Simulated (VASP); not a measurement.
# Cd (R-3m) in VASP: notebook

Runs on Cd. Level: PBE. Tasks: single point, relaxation of cell and atoms.

Everything below comes from runs of VASP 6.6.1. Logs are shortened: lines on timing, memory, paths and dates and some standing lists are left out, and cuts for length are marked.

### Step 1. The cell of the first run

The structure is trigonal, space group R-3m (No. 166). The conventional cell has a = 3.335 Å, b = 3.335 Å, c = 7.187 Å, α = 90.00°, β = 90.00°, γ = 120.00°. Within 4.0 Å of Cd (site symmetry -3m) lie 12 Cd at 3.07 to 3.33 Å.

### Step 2. Single point, PBE

Contents of INCAR:

```
SYSTEM = Cd
  PREC = Accurate
  ENCUT = 520
  EDIFF = 1E-6
  ISMEAR = 0
  SIGMA = 0.1
  LREAL = .False.
  LASPH = .True.
  NELM = 100
  ALGO = Normal
  ISIF = 2
  LWAVE = .False.
  LCHARG = .True.
  GGA = PE
  LELF = .True.
  LVHAR = .True.
  NBANDS = 12
```

Contents of KPOINTS:

```
Automatic mesh
0
Gamma
  12 12 12
  0 0 0
```

Contents of POSCAR:

```
Cd
1.0
    1.6674371814      0.9626953055      2.3955649839
   -1.6674371814      0.9626953055      2.3955649839
    0.0000000000     -1.9253906110      2.3955649839
Cd
1
Direct
    0.0000000000      0.0000000000      0.0000000000
```

Potentials or basis: VASP PAW PBE potentials, release 64 (Cd).

Command:

```
$ cat potpaw_PBE.64/Cd/POTCAR > POTCAR
$ mpirun -np 1 vasp_std > vasp.out
```

OUTCAR:

```text
SYSTEM = Cd
   PREC = Accurate
   ENCUT = 520
   EDIFF = 1E-6
   ISMEAR = 0
   LREAL = .False.
   LASPH = .True.
   NELM = 100
   ISIF = 2
   GGA = PE

 ion  position               nearest neighbor table
   1  0.000  0.000  0.000-

  LATTYP: Found a trigonal (rhomboedric) cell.
 ALAT       =     3.0734118821
 COS(alpha) =     0.4113089590

  Lattice vectors:

 A1 = (   1.6674371814,   0.9626953055,   2.3955649839)
 A2 = (  -1.6674371814,   0.9626953055,   2.3955649839)
 A3 = (   0.0000000000,  -1.9253906110,   2.3955649839)

Analysis of symmetry for initial positions (statically):
=====================================================================
 Subroutine PRICEL returns:
 Original cell was already a primitive cell.

 Routine SETGRP: Setting up the symmetry group for a
 trigonal (rhombohedral) supercell.

 Subroutine GETGRP returns: Found 12 space group operations
 (whereof 12 operations were pure point group operations)
 out of a pool of 12 trial point group operations.

The static configuration has the point symmetry D_3d.

Analysis of symmetry for dynamics (positions and initial velocities):
=====================================================================
 Subroutine PRICEL returns:
 Original cell was already a primitive cell.

 Routine SETGRP: Setting up the symmetry group for a
 trigonal (rhombohedral) supercell.

 Subroutine GETGRP returns: Found 12 space group operations
 (whereof 12 operations were pure point group operations)
 out of a pool of 12 trial point group operations.

The dynamic configuration has the point symmetry D_3d.

 Subroutine INISYM returns: Found 12 space group operations
 (whereof 12 operations are pure point group operations),
 and found     1 'primitive' translations

----------------------------------------------------------------------------------------

                                     Primitive cell

  volume of cell :      23.0727

  direct lattice vectors                    reciprocal lattice vectors
     1.667437181  0.962695306  2.395564984     0.299861371  0.173125044  0.139146020
    -1.667437181  0.962695306  2.395564984    -0.299861371  0.173125044  0.139146020
     0.000000000 -1.925390611  2.395564984     0.000000000 -0.346250087  0.139146020

  length of vectors
     3.073411882  3.073411882  3.073411882     0.373163152  0.373163152  0.373163152

  position of ions in fractional coordinates (direct lattice)
[... 83 lines left out ...]
   ISIF   =      2    stress and relaxation
   ISYM   =      2    0-nonsym 1-usesym 2-fastsym
   POTIM  = 0.5000    time-step for ionic-motion
   TEBEG  =    0.0;   TEEND  =   0.0 temperature during run
   PSTRESS=    0.0 pullay stress
   NELECT =      12.0000    total number of electrons
   NUPDOWN=      -1.0000    fix difference up-down
   EMIN   =  10.00;   EMAX   =-10.00  energy-range for DOS
   EFERMI =   0.00;   METHOD = LEGACY
   ISMEAR =     0;   SIGMA  =   0.10  broadening in eV -4-tet -1-fermi 0-gaus
   EFERMI_NEDOS =   21; number of points for ismear=-14 and -15
   IALGO  =     38    algorithm
   IMIX   =      4    mixing-type and parameters
     AMIX     =   0.40;   BMIX     =  1.00
     AMIX_MAG =   1.60;   BMIX_MAG =  1.00
  volume/ion in A,a.u.               =      23.07       155.70
  Fermi-wavevector in a.u.,A,eV,Ry     =   1.316546  2.487911 23.582891  1.733294
  Thomas-Fermi vector in A             =   2.446650
   LORBIT       =      0    0 simple, 1 ext, 2 COOP (PROOUT), +10 PAW based schemes
   GGA     = PE    functional components
   LHFCALC =     F    Hartree Fock is set to
   AEXX    =    0.0000 exact exchange contribution
   IVDW    =     0    specifies the selected vdW correction
   LEPSILON=     F    determine dielectric tensor
   LRPA    =     F    only Hartree local field effects (RPA)
 non-spin polarized calculation
 Gauss-broadening in eV      SIGMA  =   0.10
  energy-cutoff  :      520.00
  volume of cell :       23.07
 maximum number of plane-waves:       645
   NGX = 11   NGY = 11   NGZ = 11

 number of electron      12.0000003 magnetization

 Free energy of the ion-electron system (eV)
  ---------------------------------------------------
  ext. energy  EPLUGINS =         0.00000000
  ---------------------------------------------------
  free energy    TOTEN  =        -0.74707197 eV

  energy without entropy =       -0.74573653  energy(sigma->0) =       -0.74640425

 E-fermi :   2.3561     XC(G=0): -10.6861

 val. band max:        2.3543760904   @ k =  -0.4167  -0.4167   0.1667
 cond. band min:       2.4261968503   @ k =  -0.3333   0.3333   0.3333
 fundamental gap:      0.0718207599
 Fermi energy:         2.3560688857

 k-point     1 :       0.0000    0.0000    0.0000
  band No.  band energies     occupation
      1      -6.7457      2.00000
      2      -6.7457      2.00000
      3      -6.3684      2.00000
      4      -6.1125      2.00000
      5      -6.1125      2.00000
      6      -5.9067      2.00000
      7      15.2855      0.00000
      8      15.5675      0.00000
      9      15.5675      0.00000
     10      19.0730      0.00000
     11      19.0730      0.00000
     12      20.0999      0.00000
[... 331 lines left out ...]
 k-point    24 :      -0.4167    0.1667   -0.0000
  band No.  band energies     occupation
      1      -6.9085      2.00000
      2      -6.6869      2.00000
      3      -6.2580      2.00000
      4      -6.1436      2.00000
      5      -5.8574      2.00000
      6       0.1331      2.00000
      7       1.8808      2.00000
      8       9.9762      0.00000
      9      13.8851      0.00000
     10      16.0570      0.00000
     11      19.9765      0.00000
     12      22.9244      0.00000

 [... further k-points ...]

------------------------ aborting loop because EDIFF is reached ----------------------------------------

  FORCE on cell =-STRESS in cart. coord.  units (eV):
  Direction    XX          YY          ZZ          XY          YZ          ZX
  --------------------------------------------------------------------------------------
  -------------------------------------------------------------------------------------
  Total        0.0224893      0.0224893      0.0499799      0.0000000      0.0000000      0.0000000
  in kB        1.5616698      1.5616698      3.4706285      0.0000000      0.0000000      0.0000000
  external PRESSURE =       2.1979894 kB  Pullay stress =       0.0000000 kB

 VOLUME and BASIS-vectors are now :
 -----------------------------------------------------------------------------
  energy-cutoff  :      520.00
  volume of cell :       23.07
      direct lattice vectors                 reciprocal lattice vectors
     1.667437181  0.962695306  2.395564984     0.299861371  0.173125044  0.139146020
    -1.667437181  0.962695306  2.395564984    -0.299861371  0.173125044  0.139146020
     0.000000000 -1.925390611  2.395564984     0.000000000 -0.346250087  0.139146020

 POSITION                                       TOTAL-FORCE (eV/Angst)
 -----------------------------------------------------------------------------------
      0.00000      0.00000      0.00000         0.000000      0.000000      0.000000
 -----------------------------------------------------------------------------------
    total drift:                                0.000000     -0.000000      0.000000

  FREE ENERGIE OF THE ION-ELECTRON SYSTEM (eV)
  ---------------------------------------------------
  free  energy   TOTEN  =        -0.7470719702 eV

  energy  without entropy=       -0.7457365266  energy(sigma->0) =       -0.74640425
```

stdout:

```text
POSCAR found type information on POSCAR Cd
 POSCAR found :  1 types and       1 ions
 scaLAPACK will be used
 LDA part: xc-table for (Slater+PW92), standard interpolation
 POSCAR, INCAR and KPOINTS ok, starting setup
 FFT: planning ... GRIDC
 FFT: planning ... GRID_SOFT
 FFT: planning ... GRID
 WAVECAR not read
 entering main loop
```

Run time: 11 s. Hardware: 1 thread of Intel Xeon 6975P-C (Granite Rapids), shared host; peak memory 0.17 GiB.

Results:

| Item | Value |
| --- | --- |
| Free energy | -0.7471 eV |
| Pressure | 0.2 GPa |
| Band gap on the k mesh | zero (bands 6 and 7 overlap by 3.02 eV) |

Levels at points of the mesh, in eV from the Fermi level:
```csv
k point,band 3,band 4,band 5,band 6,band 7,band 8,band 9,band 10
"(0.00, 0.00, 0.00)",-8.72,-8.47,-8.47,-8.26,12.93,13.21,13.21,16.72
"(0.50, 0.00, 0.00)",-8.68,-8.32,-8.13,-2.20,-1.76,12.16,12.26,14.90
"(0.50, 0.50, 0.00)",-8.27,-8.13,-8.01,-0.53,1.35,5.43,8.20,9.50
"(0.50, 0.50, 0.50)",-8.96,-8.08,-8.08,-1.28,0.29,10.38,10.38,11.84
```

### Step 3. Single point, PBE

Edit INCAR of step 2 so:

```diff
@@ -9,3 +9,3 @@
   NELM = 100
-  ALGO = Normal
+  ALGO = Fast
   ISIF = 2
```

KPOINTS is that of step 2.

POSCAR is that of step 2.

Potentials or basis: VASP PAW PBE potentials, release 64 (Cd).

Command:

```
$ cat potpaw_PBE.64/Cd/POTCAR > POTCAR
$ mpirun -np 1 vasp_std > vasp.out
```

It took 50 s on 1 thread of Oxide Virtual Turin-like, shared host; peak memory 0.14 GiB.

It converged, with:

* Free energy: -0.7471 eV
* Pressure: 0.3 GPa
* Band gap on the k mesh: zero (bands 6 and 7 overlap by 3.02 eV)

Stress tensor (GPa, compression positive):
```
0.22 0.00 0.00
0.00 0.22 0.00
0.00 0.00 0.41
```

Levels at points of the mesh, in eV from the Fermi level:
```
           k point  band 2  band 3  band 4  band 5  band 6  band 7  band 8  band 9  band 10  band 11
(0.00, 0.00, 0.00)   -9.10   -8.72   -8.47   -8.47   -8.26   12.93   13.21   13.21    16.72    16.72
(0.50, 0.00, 0.00)   -9.13   -8.68   -8.32   -8.13   -2.20   -1.76   12.16   12.26    14.90    15.86
(0.50, 0.50, 0.00)   -9.41   -8.27   -8.13   -8.01   -0.54    1.35    5.43    8.20     9.50    12.26
(0.50, 0.50, 0.50)   -8.96   -8.96   -8.08   -8.08   -1.28    0.29   10.38   10.38    11.84    14.57
```

### Step 4. Relaxation of cell and atoms, PBE

This run uses another cell than the first one, of 21.94 Å³/atom.

Contents of INCAR:

```
PREC = Accurate ; ENCUT = 600
EDIFF = 1E-6 ; ISMEAR = 0
SIGMA = 0.1 ; LREAL = False
LASPH = True ; NELM = 60
ALGO = Normal ; ISIF = 3
LWAVE = False ; LCHARG = False
GGA = PE ; IBRION = 2
NSW = 90 ; EDIFFG = -0.02
```

Contents of KPOINTS:

```
Automatic mesh
0
Gamma
  12 12 12
```

Contents of POSCAR:

```
Cd
1.0
    1.6080291515      0.9283960635      2.4492874100
   -1.6080291515      0.9283960635      2.4492874100
    0.0000000000     -1.8567921270      2.4492874100
Cd
1
Direct
    0.0000000000      0.0000000000      0.0000000000
```

Command:

```
$ cat potpaw_PBE.64/Cd/POTCAR > POTCAR
$ mpirun -np 1 vasp_std > vasp.out
```

Wall time 4.2 min (1 thread of Oxide Virtual Turin-like, shared host); peak memory 0.17 GiB.

The run converged. Its results:

- Free energy: -0.7460 eV
- Relaxed volume: 23.21 Å³/atom
- Relaxed cell: a = 3.078 Å, b = 3.078 Å, c = 3.078 Å, α = 65.77°, β = 65.77°, γ = 65.77°
- Space group after relaxing (to 0.1 Å): R-3m (No. 166)
- Energy gained by relaxing: 12.8 meV/atom
- Ionic steps: 6
- Pressure after relaxing: 0.0 GPa
- Band gap on the k mesh: zero (bands 6 and 7 overlap by 3.01 eV)

Stress tensor (GPa, compression positive):
```
-0.07  0.00  0.00
 0.00 -0.07  0.00
 0.00  0.00  0.04
```

Step by step:
| step | energy change (eV) | largest force (eV/Å) | pressure (GPa) | volume (Å³) |
| --- | --- | --- | --- | --- |
| 1 | 0.0000 | 0.0000 | 2.19 | 21.94 |
| 2 | -0.0075 | 0.0000 | 0.16 | 22.90 |
| 3 | -0.0076 | 0.0000 | -0.16 | 23.09 |
| 4 | -0.0091 | 0.0000 | -0.11 | 23.12 |
| 5 | -0.0127 | 0.0000 | -0.15 | 23.19 |
| 6 | -0.0128 | 0.0000 | -0.03 | 23.21 |

Final structure:
```
CELL_PARAMETERS angstrom
1.67149 0.96504 2.39829
-1.67149 0.96504 2.39829
0.00000 -1.93007 2.39829
ATOMIC_POSITIONS crystal
Cd 0.00000 0.00000 0.00000
```

Levels at points of the mesh, in eV from the Fermi level:
| k point | band 3 | band 4 | band 5 | band 6 | band 7 | band 8 | band 9 | band 10 |
| --- | --- | --- | --- | --- | --- | --- | --- | --- |
| (0.00, 0.00, 0.00) | -8.71 | -8.46 | -8.46 | -8.22 | 12.89 | 13.15 | 13.15 | 16.64 |
| (0.50, 0.00, 0.00) | -8.67 | -8.32 | -8.12 | -2.18 | -1.78 | 12.11 | 12.22 | 14.88 |
| (0.50, 0.50, 0.00) | -8.27 | -8.13 | -8.01 | -0.52 | 1.33 | 5.41 | 8.19 | 9.45 |
| (0.50, 0.50, 0.50) | -8.95 | -8.08 | -8.08 | -1.26 | 0.29 | 10.32 | 10.32 | 11.81 |

The gap in the log of VASP goes by the Fermi energy; the results here count the filled bands.